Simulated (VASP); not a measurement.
# ZrN in VASP: single point with PBE

Aim: the single point of ZrN with PBE.

Everything below comes from runs of VASP 6.6.1. Logs are shortened: lines on timing, memory, paths and dates and some standing lists are left out, and cuts for length are marked.

## 1. The cell of the first run

The cell holds a slab with vacuum, 6 atoms: a = 3.249 Å, b = 3.249 Å, c = 22.041 Å, α = 90.00°, β = 90.00°, γ = 90.00°.

## 2. Single point, PBE

Input file INCAR:

```
PREC     = Accurate       # precision mode
ENCUT    = 520            # plane-wave cutoff, eV
EDIFF    = 1E-6           # SCF threshold, eV
ISMEAR   = 1              # smearing method
SIGMA    = 0.1            # smearing width, eV
LREAL    = False          # projectors in reciprocal space
LASPH    = True           # aspherical terms in the spheres
NELM     = 120            # most SCF steps
ALGO     = Normal         # electronic algorithm
ISIF     = 2              # what is computed and relaxed
LWAVE    = False          # write WAVECAR
LCHARG   = True           # write CHGCAR
LDIPOL   = True         
IDIPOL   = 3            
DIPOL    = 0.5 0.5 0.376
GGA      = PE             # functional
LELF     = True           # ELF
LVHAR    = True         
LVACPOTAV= True         
NBANDS   = 34             # bands
GGA_COMPAT= False        
NELMDL   = -8
```

Input file KPOINTS:

```
Automatic mesh
0
Gamma
  10 10 1
```

Input file POSCAR:

```
ZrN
1.0
    3.2492474845      0.0000000000      0.0000000000
    0.0000000000      3.2492474845      0.0000000000
    0.0000000000      0.0000000000     22.0409148039
Zr N
3 3
Direct
    0.0000000000      0.0000000000      0.2722210060
    0.5000000000      0.5000000000      0.3749962755
    0.0000000000      0.0000000000      0.4842725669
    0.5000000000      0.5000000000      0.2722210060
    0.0000000000      0.0000000000      0.3740769936
    0.5000000000      0.5000000000      0.4758136457
```

Potentials or basis: VASP PAW PBE potentials, release 64 (Zr_sv, N).

Started as:

```bash
cat potpaw_PBE.64/Zr_sv/POTCAR potpaw_PBE.64/N/POTCAR > POTCAR
mpirun -np 1 vasp_std > vasp.out
```

OUTCAR:

```text
PREC = Accurate
   ENCUT = 520
   EDIFF = 1E-6
   ISMEAR = 1
   LREAL = False
   LASPH = True
   NELM = 120
   ISIF = 2
   GGA = PE
   NELMDL = -8

 ion  position               nearest neighbor table
   1  0.000  0.000  0.272-   5 2.24   4 2.30   4 2.30   4 2.30   4 2.30   2 3.23   2 3.23   2 3.23
                             2 3.23
   2  0.500  0.500  0.375-   6 2.22   4 2.27   5 2.30   5 2.30   5 2.30   5 2.30   1 3.23   1 3.23
                             1 3.23   1 3.23   3 3.33   3 3.33   3 3.33   3 3.33
   3  0.000  0.000  0.484-   6 2.31   6 2.31   6 2.31   6 2.31   5 2.43   2 3.33   2 3.33   2 3.33
                             2 3.33
   4  0.500  0.500  0.272-   2 2.27   1 2.30   1 2.30   1 2.30   1 2.30
   5  0.000  0.000  0.374-   1 2.24   2 2.30   2 2.30   2 2.30   2 2.30   3 2.43
   6  0.500  0.500  0.476-   2 2.22   3 2.31   3 2.31   3 2.31   3 2.31

  LATTYP: Found a simple tetragonal cell.
 ALAT       =     3.2492474845
 C/A-ratio  =     6.7833905878

  Lattice vectors:

 A1 = (   3.2492474845,   0.0000000000,   0.0000000000)
 A2 = (   0.0000000000,   3.2492474845,   0.0000000000)
 A3 = (   0.0000000000,   0.0000000000,  22.0409148039)

Analysis of symmetry for initial positions (statically):
=====================================================================
 Subroutine PRICEL returns:
 Original cell was already a primitive cell.

 Routine SETGRP: Setting up the symmetry group for a
 simple tetragonal supercell.

 Subroutine GETGRP returns: Found  8 space group operations
 (whereof  8 operations were pure point group operations)
 out of a pool of 16 trial point group operations.

The static configuration has the point symmetry C_4v.

Analysis of symmetry for dynamics (positions and initial velocities):
=====================================================================
 Subroutine PRICEL returns:
 Original cell was already a primitive cell.

 Routine SETGRP: Setting up the symmetry group for a
 simple tetragonal supercell.

 Subroutine GETGRP returns: Found  8 space group operations
 (whereof  8 operations were pure point group operations)
 out of a pool of 16 trial point group operations.

The dynamic configuration has the point symmetry C_4v.

 Subroutine INISYM returns: Found  8 space group operations
 (whereof  8 operations are pure point group operations),
 and found     1 'primitive' translations

----------------------------------------------------------------------------------------

                                     Primitive cell

  volume of cell :     232.6994

  direct lattice vectors                    reciprocal lattice vectors
     3.249247485  0.000000000  0.000000000     0.307763568  0.000000000  0.000000000
     0.000000000  3.249247485  0.000000000     0.000000000  0.307763568  0.000000000
     0.000000000  0.000000000 22.040914804     0.000000000  0.000000000  0.045370168

  length of vectors
     3.249247485  3.249247485 22.040914804     0.307763568  0.307763568  0.045370168

  position of ions in fractional coordinates (direct lattice)
     0.000000000  0.000000000  0.272221006
     0.500000000  0.500000000  0.374996276
     0.000000000  0.000000000  0.484272567
     0.500000000  0.500000000  0.272221006
     0.000000000  0.000000000  0.374076994
     0.500000000  0.500000000  0.475813646

  ion indices of the primitive-cell ions
   primitive index   ion index
                 1           1
                 2           2
                 3           3
                 4           4
                 5           5
                 6           6

----------------------------------------------------------------------------------------

 KPOINTS: Automatic mesh

Automatic generation of k-mesh.
 Grid dimensions read from file:
 generate k-points for:   10   10    1

 Generating k-lattice:

  Cartesian coordinates                     Fractional coordinates (reciprocal lattice)
     0.030776357  0.000000000  0.000000000     0.100000000  0.000000000  0.000000000
     0.000000000  0.030776357  0.000000000     0.000000000  0.100000000  0.000000000
     0.000000000  0.000000000  0.045370168     0.000000000  0.000000000  1.000000000

  Length of vectors
     0.030776357  0.030776357  0.045370168

  Shift w.r.t. Gamma in fractional coordinates (k-lattice)
     0.000000000  0.000000000  0.000000000

 Subroutine IBZKPT returns following result:
 ===========================================

 Found     21 irreducible k-points:

 Following reciprocal coordinates:
            Coordinates               Weight
  0.000000  0.000000  0.000000      1.000000
  0.100000  0.000000  0.000000      4.000000
  0.200000  0.000000  0.000000      4.000000
  0.300000  0.000000  0.000000      4.000000
  0.400000  0.000000  0.000000      4.000000
  0.500000  0.000000  0.000000      2.000000
[... 13 lines left out ...]
  0.500000  0.400000  0.000000      4.000000
  0.500000  0.500000  0.000000      1.000000
   k-points           NKPTS =     21   k-points in BZ     NKDIM =     21   number of bands    NBANDS=     34
   number of dos      NEDOS =    301   number of ions     NIONS =      6
   total plane-waves  NPLWV =  96768
   dimension x,y,z NGX =    24 NGY =   24 NGZ =  168
   dimension x,y,z NGXF=    48 NGYF=   48 NGZF=  336
   ions per type =               3   3
   NGX,Y,Z   is equivalent  to a cutoff of  12.28, 12.28, 12.67 a.u.
   NGXF,Y,Z  is equivalent  to a cutoff of  24.56, 24.56, 25.34 a.u.
 SYSTEM =  unknown system
   PREC   = accura    normal or accurate (medium, high low for compatibility)
   ISTART =      0    job   : 0-new  1-cont  2-samecut
   ICHARG =      2    charge: 1-file 2-atom 10-const
   ISPIN  =      1    spin polarized calculation?
   LNONCOLLINEAR =      F non collinear calculations
   LSORBIT =      F    spin-orbit coupling
   LASPH  =      T    aspherical Exc in radial PAW
   ENCUT  =  520.0 eV  38.22 Ry    6.18 a.u.   6.04  6.04 40.98*2*pi/ulx,y,z
   NELM   =    120;   NELMIN=  2; NELMDL= -8     # of ELM steps
   EDIFF  = 0.1E-05   stopping-criterion for ELM
   LREAL  =      F    real-space projection
   EDIFFG = 0.1E-04   stopping-criterion for IOM
   NSW    =      0    number of steps for IOM
   IBRION =     -1    ionic relax: 0-MD 1-quasi-New 2-CG
   NFREE  =      0    steps in history (QN), initial steepest desc. (CG)
   ISIF   =      2    stress and relaxation
   ISYM   =      2    0-nonsym 1-usesym 2-fastsym
   POTIM  = 0.5000    time-step for ionic-motion
   TEBEG  =    0.0;   TEEND  =   0.0 temperature during run
   PSTRESS=    0.0 pullay stress
   NELECT =      51.0000    total number of electrons
   NUPDOWN=      -1.0000    fix difference up-down
   EMIN   =  10.00;   EMAX   =-10.00  energy-range for DOS
   EFERMI =   0.00;   METHOD = LEGACY
   ISMEAR =     1;   SIGMA  =   0.10  broadening in eV -4-tet -1-fermi 0-gaus
   EFERMI_NEDOS =   21; number of points for ismear=-14 and -15
   IALGO  =     38    algorithm
   IMIX   =      4    mixing-type and parameters
     AMIX     =   0.40;   BMIX     =  1.00
     AMIX_MAG =   1.60;   BMIX_MAG =  1.00
  volume/ion in A,a.u.               =      38.78       261.72
  Fermi-wavevector in a.u.,A,eV,Ry     =   0.987036  1.865228 13.255351  0.974241
  Thomas-Fermi vector in A             =   2.118461
   LORBIT       =      0    0 simple, 1 ext, 2 COOP (PROOUT), +10 PAW based schemes
   GGA     = PE    functional components
   LHFCALC =     F    Hartree Fock is set to
   AEXX    =    0.0000 exact exchange contribution
   IVDW    =     0    specifies the selected vdW correction
   LEPSILON=     F    determine dielectric tensor
   LRPA    =     F    only Hartree local field effects (RPA)
 non-spin polarized calculation
 Methfessel and Paxton  Order N= 1 SIGMA  =   0.10
  energy-cutoff  :      520.00
  volume of cell :      232.70
 maximum number of plane-waves:      6324
   NGX = 13   NGY = 13   NGZ = 81

 dipolmoment           0.000000      0.000000     -0.003078 electrons x Angstroem

 number of electron      50.9999999 magnetization

 dipolmoment           0.000000      0.000000      0.040577 electrons x Angstroem

 Free energy of the ion-electron system (eV)
  ---------------------------------------------------
  ext. energy  EPLUGINS =         0.00000000
  ---------------------------------------------------
  free energy    TOTEN  =       -58.71893928 eV

  energy without entropy =      -58.72367206  energy(sigma->0) =      -58.72051687

 E-fermi :   1.8533     XC(G=0):  -4.9525

 val. band max:        1.7550320433   @ k =   0.3000   0.1000   0.0000
 cond. band min:       1.8902120035   @ k =   0.5000   0.5000   0.0000
 fundamental gap:      0.1351799601
 Fermi energy:         1.8532861291

 k-point     1 :       0.0000    0.0000    0.0000
  band No.  band energies     occupation
      1     -48.2359      2.00000
      2     -48.0800      2.00000
      3     -47.6911      2.00000
      4     -26.5531      2.00000
      5     -26.4098      2.00000
      6     -25.9862      2.00000
[... 26 lines left out ...]
     33       3.8951      0.00000
     34       3.8951      0.00000

 k-point     2 :       0.1000    0.0000    0.0000
  band No.  band energies     occupation
      1     -48.2316      2.00000
      2     -48.0753      2.00000
      3     -47.6874      2.00000
      4     -26.5426      2.00000
      5     -26.4171      2.00000
      6     -26.0482      2.00000
[... 26 lines left out ...]
     33       3.8559      0.00000
     34       4.2358      0.00000

 k-point     3 :       0.2000    0.0000    0.0000
  band No.  band energies     occupation
      1     -48.2203      2.00000
      2     -48.0627      2.00000
      3     -47.6778      2.00000
      4     -26.5204      2.00000
      5     -26.4442      2.00000
      6     -26.2027      2.00000
[... 26 lines left out ...]
     33       3.9117      0.00000
     34       4.7342      0.00000
[... 593 lines left out ...]
 k-point    20 :       0.5000    0.4000    0.0000
  band No.  band energies     occupation
      1     -48.1531      2.00000
      2     -47.9913      2.00000
      3     -47.6121      2.00000
      4     -26.4482      2.00000
      5     -26.4332      2.00000
      6     -26.3612      2.00000
[... 26 lines left out ...]
     33       5.9273      0.00000
     34       6.0374      0.00000

 k-point    21 :       0.5000    0.5000    0.0000
  band No.  band energies     occupation
      1     -48.1491      2.00000
      2     -47.9873      2.00000
      3     -47.6078      2.00000
      4     -26.4438      2.00000
      5     -26.4438      2.00000
      6     -26.3676      2.00000
[... 26 lines left out ...]
     33       6.1809      0.00000
     34       6.2807      0.00000

------------------------ aborting loop because EDIFF is reached ----------------------------------------

  FORCE on cell =-STRESS in cart. coord.  units (eV):
  Direction    XX          YY          ZZ          XY          YZ          ZX
  --------------------------------------------------------------------------------------
  -------------------------------------------------------------------------------------
  Total       -6.2309571     -6.2309571     -1.8349533      0.0000000      0.0000000     -0.0000000
  in kB      -42.9012698    -42.9012698    -12.6339865      0.0000000      0.0000000     -0.0000000
  external PRESSURE =     -32.8121754 kB  Pullay stress =       0.0000000 kB

 VOLUME and BASIS-vectors are now :
 -----------------------------------------------------------------------------
  energy-cutoff  :      520.00
  volume of cell :      232.70
      direct lattice vectors                 reciprocal lattice vectors
     3.249247485  0.000000000  0.000000000     0.307763568  0.000000000  0.000000000
     0.000000000  3.249247485  0.000000000     0.000000000  0.307763568  0.000000000
     0.000000000  0.000000000 22.040914804     0.000000000  0.000000000  0.045370168

 POSITION                                       TOTAL-FORCE (eV/Angst)
 -----------------------------------------------------------------------------------
      0.00000      0.00000      6.00000         0.000000      0.000000      1.024771
      1.62462      1.62462      8.26526         0.000000     -0.000000      0.192540
      0.00000      0.00000     10.67381         0.000000      0.000000     -2.154729
      1.62462      1.62462      6.00000         0.000000     -0.000000     -0.979810
      0.00000      0.00000      8.24500         0.000000      0.000000      0.329348
      1.62462      1.62462     10.48737         0.000000      0.000000      1.587880
 -----------------------------------------------------------------------------------
    total drift:                                0.000000     -0.000000     -0.000341

  FREE ENERGIE OF THE ION-ELECTRON SYSTEM (eV)
  ---------------------------------------------------
  free  energy   TOTEN  =       -58.7189392830 eV

  energy  without entropy=      -58.7236720579  energy(sigma->0) =      -58.72051687

 vacuum level on the upper side and lower side of the slab         5.137         4.442
```

Run time: 4.7 min. Hardware: 1 thread of Intel Xeon 8481C, shared host; peak memory 0.37 GiB.

Results:

```
Free energy            : -58.7189 eV
Largest force          : 2.155 eV/Å
Band gap on the k mesh : zero (an odd number of electrons rules out a gap without spin polarisation)
```

Forces on the atoms (eV/Å):
```
Zr   0.000  0.000  1.025
Zr   0.000  0.000  0.193
Zr   0.000  0.000 -2.155
N    0.000  0.000 -0.980
N    0.000  0.000  0.329
N    0.000  0.000  1.588
```

Caveat: an odd number of electrons without spin polarisation forces a metal; a magnetic or distorted state may lie lower.

The gap in the log of VASP goes by the Fermi energy; the results here count the filled bands.